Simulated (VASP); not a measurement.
Set up this calculation in VASP 6.6.1, as the native input.

```
Task                   : single point
Functional             : LDA
Potentials or basis    : VASP PAW LDA potentials, release 64 (B, N)
Cutoff                 : 600 eV
k mesh                 : 12 × 12 × 6
Occupations            : gaussian, width 0.01 eV
Spin                   : no spin polarisation
Dipole correction      : no
Further INCAR settings : ALGO = Normal; EDIFF = 1e-06; NBANDS = 16
```

The structure of BN lies in POSCAR:

```
BN
1.0
    2.5583447637      0.0000000000      0.0000000000
   -1.2791723818      2.2155915529      0.0000000000
    0.0000000000      0.0000000000      4.2359975011
B N
2 2
Direct
    0.6666666667      0.3333333333      0.0000000000
    0.3333333333      0.6666666667      0.5000000000
    0.6666666667      0.3333333333      0.3750000000
    0.3333333333      0.6666666667      0.8750000000
```

One way to write it, as run:

INCAR

```
SYSTEM = BN
ALGO = Normal
EDIFF = 1E-6
ENCUT = 600
GGA_COMPAT = .FALSE.
ISIF = 2
ISMEAR = 0
LASPH = .TRUE.
LCHARG = .FALSE.
LREAL = .FALSE.
LWAVE = .FALSE.
NBANDS = 16
NELM = 120
PREC = Accurate
SIGMA = 0.01
```

KPOINTS

```
k-points
0
G
  12 12 6
  0 0 0
```

Potentials or basis: VASP PAW LDA potentials, release 64 (B, N).

Command:

```sh
$ cat potpaw_LDA.64/B/POTCAR potpaw_LDA.64/N/POTCAR > POTCAR
$ mpirun -np 1 vasp_std > vasp.out
```

Results of the run:

```yaml
Pressure: -15.1 GPa
Largest_force: 0.026 eV/Å
Band_gap_on_the_k_mesh: 5.01 eV (least direct gap 8.10 eV)
```

Caveat: the cell stands under tension.

Wall time 19 s on 1 thread of Intel(R) Xeon(R) Processor (Emerald Rapids) (shared host), peak memory 0.14 GiB.
